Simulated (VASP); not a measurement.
# NdH2 (Fm-3m) in VASP: further runs

NdH2 is run at these levels: PBE; tasks: single point.

Everything below comes from runs of VASP 6.6.1. Logs are shortened: lines on timing, memory, paths and dates and some standing lists are left out, and cuts for length are marked.

## Step 1: The cell of the first run

The structure is cubic, space group Fm-3m (No. 225). The conventional cell has a = 5.512 Å, b = 5.512 Å, c = 5.512 Å, α = 90.00°, β = 90.00°, γ = 90.00°. Nd (site symmetry m-3m) has 8 H at 2.39 Å within 3.2 Å. H (site symmetry -43m) has 4 Nd at 2.39 Å and 6 H at 2.76 Å within 3.2 Å.

## Step 2: Single point, PBE, collinear spin, ferromagnetic start

INCAR reads:

```
SYSTEM = NdH2
ALGO = Fast
EDIFF = 1E-6
ENCUT = 520
GGA = PE
ISIF = 2
ISMEAR = 0
ISPIN = 2
LASPH = .TRUE.
LCHARG = .FALSE.
LMAXMIX = 6
LORBIT = 11
LREAL = .FALSE.
LWAVE = .FALSE.
MAGMOM = 3.5 0 0
NBANDS = 19
NELM = 150
PREC = Accurate
SIGMA = 0.05
```

KPOINTS reads:

```
k-points
0
G
  12 12 12
  0 0 0
```

POSCAR reads:

```
NdH2
1.0
    0.0000000000      2.7560472017      2.7560472017
    2.7560472017      0.0000000000      2.7560472017
    2.7560472017      2.7560472017      0.0000000000
Nd H
1 2
Direct
    0.0000000000      0.0000000000      0.0000000000
    0.2500000000      0.2500000000      0.2500000000
    0.7500000000      0.7500000000      0.7500000000
```

Potentials or basis: VASP PAW PBE potentials, release 64 (Nd, H).

Run with:

```bash
cat potpaw_PBE.64/Nd/POTCAR potpaw_PBE.64/H/POTCAR > POTCAR
mpirun -np 1 vasp_std > vasp.out
```

OUTCAR:

```text
SYSTEM = NdH2
   EDIFF = 1E-6
   ENCUT = 520
   GGA = PE
   ISIF = 2
   ISMEAR = 0
   ISPIN = 2
   LASPH = .TRUE.
   LORBIT = 11
   LREAL = .FALSE.
   NELM = 150
   PREC = Accurate

 ion  position               nearest neighbor table
   1  0.000  0.000  0.000-
   2  0.250  0.250  0.250-
   3  0.750  0.750  0.750-

  LATTYP: Found a face centered cubic cell.
 ALAT       =     5.5120944034

  Lattice vectors:

 A1 = (   0.0000000000,   2.7560472017,   2.7560472017)
 A2 = (   2.7560472017,   0.0000000000,   2.7560472017)
 A3 = (   2.7560472017,   2.7560472017,   0.0000000000)

Analysis of symmetry for initial positions (statically):
=====================================================================
 Subroutine PRICEL returns:
 Original cell was already a primitive cell.

 Routine SETGRP: Setting up the symmetry group for a
 face centered cubic supercell.

 Subroutine GETGRP returns: Found 48 space group operations
 (whereof 48 operations were pure point group operations)
 out of a pool of 48 trial point group operations.

The static configuration has the point symmetry O_h .

Analysis of symmetry for dynamics (positions and initial velocities):
=====================================================================
 Subroutine PRICEL returns:
 Original cell was already a primitive cell.

 Routine SETGRP: Setting up the symmetry group for a
 face centered cubic supercell.

 Subroutine GETGRP returns: Found 48 space group operations
 (whereof 48 operations were pure point group operations)
 out of a pool of 48 trial point group operations.

The dynamic configuration has the point symmetry O_h .

Analysis of structural, dynamic, and magnetic symmetry:
=====================================================================
 Subroutine PRICEL returns:
 Original cell was already a primitive cell.

 Routine SETGRP: Setting up the symmetry group for a
 face centered cubic supercell.

 Subroutine GETGRP returns: Found 48 space group operations
 (whereof 48 operations were pure point group operations)
 out of a pool of 48 trial point group operations.

The overall configuration has the point symmetry O_h .

 Subroutine INISYM returns: Found 48 space group operations
 (whereof 48 operations are pure point group operations),
 and found     1 'primitive' translations

----------------------------------------------------------------------------------------

                                     Primitive cell

  volume of cell :      41.8687

  direct lattice vectors                    reciprocal lattice vectors
     0.000000000  2.756047202  2.756047202    -0.181419244  0.181419244  0.181419244
     2.756047202  0.000000000  2.756047202     0.181419244 -0.181419244  0.181419244
     2.756047202  2.756047202  0.000000000     0.181419244  0.181419244 -0.181419244

  length of vectors
     3.897639331  3.897639331  3.897639331     0.314227348  0.314227348  0.314227348

  position of ions in fractional coordinates (direct lattice)
     0.000000000  0.000000000  0.000000000
     0.250000000  0.250000000  0.250000000
     0.750000000  0.750000000  0.750000000

  ion indices of the primitive-cell ions
   primitive index   ion index
                 1           1
                 2           2
                 3           3

----------------------------------------------------------------------------------------

 KPOINTS: k-points

Automatic generation of k-mesh.
 Grid dimensions read from file:
 generate k-points for:   12   12   12

 Generating k-lattice:

  Cartesian coordinates                     Fractional coordinates (reciprocal lattice)
    -0.015118270  0.015118270  0.015118270     0.083333333  0.000000000  0.000000000
     0.015118270 -0.015118270  0.015118270     0.000000000  0.083333333  0.000000000
     0.015118270  0.015118270 -0.015118270     0.000000000  0.000000000  0.083333333

  Length of vectors
     0.026185612  0.026185612  0.026185612

  Shift w.r.t. Gamma in fractional coordinates (k-lattice)
     0.000000000  0.000000000  0.000000000

 Subroutine IBZKPT returns following result:
 ===========================================

 Found     72 irreducible k-points:

 Following reciprocal coordinates:
            Coordinates               Weight
  0.000000  0.000000  0.000000      1.000000
  0.083333  0.000000  0.000000      8.000000
  0.166667  0.000000  0.000000      8.000000
  0.250000  0.000000  0.000000      8.000000
  0.333333  0.000000  0.000000      8.000000
  0.416667  0.000000  0.000000      8.000000
[... 16 lines left out ...]
  0.500000  0.166667  0.000000     24.000000
 -0.416667  0.166667  0.000000     24.000000
 [... further k-points ...]
   k-points           NKPTS =     72   k-points in BZ     NKDIM =     72   number of bands    NBANDS=     19
   number of dos      NEDOS =    301   number of ions     NIONS =      3
   total plane-waves  NPLWV =  27000
   dimension x,y,z NGX =    30 NGY =   30 NGZ =   30
   dimension x,y,z NGXF=    60 NGYF=   60 NGZF=   60
   ions per type =               1   2
   NGX,Y,Z   is equivalent  to a cutoff of  12.80, 12.80, 12.80 a.u.
   NGXF,Y,Z  is equivalent  to a cutoff of  25.59, 25.59, 25.59 a.u.
 SYSTEM =  NdH2
   PREC   = accura    normal or accurate (medium, high low for compatibility)
   ISTART =      0    job   : 0-new  1-cont  2-samecut
   ICHARG =      2    charge: 1-file 2-atom 10-const
   ISPIN  =      2    spin polarized calculation?
   LNONCOLLINEAR =      F non collinear calculations
   LSORBIT =      F    spin-orbit coupling
   LASPH  =      T    aspherical Exc in radial PAW
   ENCUT  =  520.0 eV  38.22 Ry    6.18 a.u.   7.25  7.25  7.25*2*pi/ulx,y,z
   NELM   =    150;   NELMIN=  2; NELMDL= -5     # of ELM steps
   EDIFF  = 0.1E-05   stopping-criterion for ELM
   LREAL  =      F    real-space projection
[... 7 lines left out ...]
   TEBEG  =    0.0;   TEEND  =   0.0 temperature during run
   PSTRESS=    0.0 pullay stress
   NELECT =      16.0000    total number of electrons
   NUPDOWN=      -1.0000    fix difference up-down
   EMIN   =  10.00;   EMAX   =-10.00  energy-range for DOS
   EFERMI =   0.00;   METHOD = LEGACY
   ISMEAR =     0;   SIGMA  =   0.05  broadening in eV -4-tet -1-fermi 0-gaus
   EFERMI_NEDOS =   21; number of points for ismear=-14 and -15
   IALGO  =     68    algorithm
   IMIX   =      4    mixing-type and parameters
     AMIX     =   0.40;   BMIX     =  1.00
     AMIX_MAG =   1.60;   BMIX_MAG =  1.00
  volume/ion in A,a.u.               =      13.96        94.18
  Fermi-wavevector in a.u.,A,eV,Ry     =   1.188005  2.245003 19.202654  1.411355
  Thomas-Fermi vector in A             =   2.324144
   LORBIT       =     11    0 simple, 1 ext, 2 COOP (PROOUT), +10 PAW based schemes
   GGA     = PE    functional components
   LHFCALC =     F    Hartree Fock is set to
   AEXX    =    0.0000 exact exchange contribution
   IVDW    =     0    specifies the selected vdW correction
   LEPSILON=     F    determine dielectric tensor
   LRPA    =     F    only Hartree local field effects (RPA)
 spin polarized calculation
 RMM-DIIS sequential band-by-band and
 Gauss-broadening in eV      SIGMA  =   0.05
  energy-cutoff  :      520.00
  volume of cell :       41.87
 maximum number of plane-waves:      1158
 NGX is ok and might be reduce to    30
   NGX = 15   NGY = 15   NGZ = 15

 number of electron      15.9999992 magnetization       3.7918162

 Free energy of the ion-electron system (eV)
  ---------------------------------------------------
  ext. energy  EPLUGINS =         0.00000000
  ---------------------------------------------------
  free energy    TOTEN  =       -15.25119911 eV

  energy without entropy =      -15.24929333  energy(sigma->0) =      -15.25024622

 E-fermi :   3.7557     XC(G=0):  -9.6885

 val. band max:        3.7547769663   @ k =   0.4167   0.0000   0.0000
 cond. band min:       3.7611999871   @ k =   0.5000   0.0000   0.0000
 fundamental gap:      0.0064230207
 Fermi energy:         3.7557103461

 spin component 1

 k-point     1 :       0.0000    0.0000    0.0000
  band No.  band energies     occupation
      1     -33.5391      1.00000
      2     -14.4217      1.00000
      3     -14.4217      1.00000
      4     -14.4217      1.00000
      5      -3.0454      1.00000
      6       1.6911      1.00000
[... 11 lines left out ...]
     18       7.3858      0.00000
     19      11.5832      0.00000
[... 485 lines left out ...]
 k-point    24 :      -0.4167    0.1667    0.0000
  band No.  band energies     occupation
      1     -33.4645      1.00000
      2     -15.1138      1.00000
      3     -14.6603      1.00000
      4     -14.5374      1.00000
      5      -1.0142      1.00000
      6       0.6401      1.00000
[... 11 lines left out ...]
     18       9.8535      0.00000
     19      10.6021      0.00000

 [... further k-points ...]

 spin component 2

 k-point     1 :       0.0000    0.0000    0.0000
  band No.  band energies     occupation
      1     -31.9942      1.00000
      2     -13.2062      1.00000
      3     -13.2062      1.00000
      4     -13.2062      1.00000
      5      -2.6320      1.00000
      6       1.8293      1.00000
[... 11 lines left out ...]
     18       8.2345      0.00000
     19      12.7176      0.00000
[... 485 lines left out ...]
 k-point    24 :      -0.4167    0.1667    0.0000
  band No.  band energies     occupation
      1     -31.9101      1.00000
      2     -13.9754      1.00000
      3     -13.4727      1.00000
      4     -13.3328      1.00000
      5      -0.7889      1.00000
      6       0.8832      1.00000
[... 11 lines left out ...]
     18      10.7887      0.00000
     19      11.5893      0.00000

 [... further k-points ...]

------------------------ aborting loop because EDIFF is reached ----------------------------------------

  FORCE on cell =-STRESS in cart. coord.  units (eV):
  Direction    XX          YY          ZZ          XY          YZ          ZX
  --------------------------------------------------------------------------------------
  -------------------------------------------------------------------------------------
  Total       -0.0111286     -0.0111286     -0.0111286     -0.0000000      0.0000000      0.0000000
  in kB       -0.4258553     -0.4258553     -0.4258553     -0.0000000      0.0000000      0.0000000
  external PRESSURE =      -0.4258553 kB  Pullay stress =       0.0000000 kB

 VOLUME and BASIS-vectors are now :
 -----------------------------------------------------------------------------
  energy-cutoff  :      520.00
  volume of cell :       41.87
      direct lattice vectors                 reciprocal lattice vectors
     0.000000000  2.756047202  2.756047202    -0.181419244  0.181419244  0.181419244
     2.756047202  0.000000000  2.756047202     0.181419244 -0.181419244  0.181419244
     2.756047202  2.756047202  0.000000000     0.181419244  0.181419244 -0.181419244

 POSITION                                       TOTAL-FORCE (eV/Angst)
 -----------------------------------------------------------------------------------
      0.00000      0.00000      0.00000         0.000000      0.000000      0.000000
      1.37802      1.37802      1.37802        -0.000000      0.000000     -0.000000
      4.13407      4.13407      4.13407        -0.000000     -0.000000      0.000000
 -----------------------------------------------------------------------------------
    total drift:                                0.000000     -0.000000     -0.000000

  FREE ENERGIE OF THE ION-ELECTRON SYSTEM (eV)
  ---------------------------------------------------
  free  energy   TOTEN  =       -15.2511991149 eV

  energy  without entropy=      -15.2492933327  energy(sigma->0) =      -15.25024622

 total charge

# of ion       s       p       d       f       tot
--------------------------------------------------
    1        1.986   5.454   0.432   3.248  11.120
    2        0.548   0.004   0.000   0.000   0.553
    3        0.548   0.004   0.000   0.000   0.553
--------------------------------------------------
tot          3.083   5.463   0.432   3.248  12.226

 magnetization (x)

# of ion       s       p       d       f       tot
--------------------------------------------------
    1       -0.013  -0.108   0.121   3.179   3.179
    2       -0.018   0.002   0.000   0.000  -0.016
    3       -0.018   0.002   0.000   0.000  -0.016
--------------------------------------------------
tot         -0.049  -0.105   0.121   3.179   3.146
```

Run time: 6.2 min. Hardware: 1 thread of Intel Xeon Platinum 8488C (Sapphire Rapids), shared host; peak memory 0.27 GiB.

Results:

```
Free energy                                           : -15.2512 eV
Pressure                                              : 0.0 GPa
Net moment                                            : 3.79 μB per cell
Site moments                                          : Nd +3.18; H -0.02 μB
Valence electrons inside the program's atomic spheres : Nd 11.12; H 0.55
```

Caveat: the magnetic or orbital state may not be the lowest; spin-orbit coupling is left out, which moves the levels of the heavy elements; semilocal functionals describe open f shells poorly, which spoils levels, moments and volumes. The state reached can hang on the start; a lower one may exist.

(Part 1 of 2 ends here.)
